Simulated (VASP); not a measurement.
Er, 2 atoms in the cell. The structure is hexagonal, space group P6_3/mmc (No. 194). The conventional cell has a = 3.629 Å, b = 3.629 Å, c = 5.697 Å, α = 90.00°, β = 90.00°, γ = 120.00°. Within 4.6 Å of Er (site symmetry -6m2) lie 12 Er at 3.54 to 3.63 Å. 

| Quantity | Value |
| --- | --- |
| Program | VASP 6.6.1 |
| Task | single point |
| Functional | PBEsol |
| Potentials or basis | VASP PAW PBE potentials, release 64 (Er) |
| Cutoff | 520 eV |
| k mesh | 9 × 9 × 5 |
| Occupations | fermi-dirac, width 0.05 eV |
| Spin | collinear spin, ferromagnetic start |
| Starting moments | [3.0, 3.0] μB |
| Dipole correction | no |
| Further INCAR settings | ALGO = Normal; EDIFF = 1e-06; NBANDS = 33 |

Potentials or basis: VASP PAW PBE potentials, release 64 (Er).

Run with:

```console
$ cat potpaw_PBE.64/Er/POTCAR > POTCAR
$ mpirun -np 1 vasp_std > vasp.out
```

Hardware: 1 thread of Intel(R) Xeon(R) Platinum 8488C (Sapphire Rapids), with other jobs on the host.

Task: Estimate the wall time of this run.

Result: It took 12 min on 1 thread of Intel(R) Xeon(R) Platinum 8488C (Sapphire Rapids), with other jobs on the host, peak memory 0.29 GiB. Counts: scf iterations 56, k points 36.
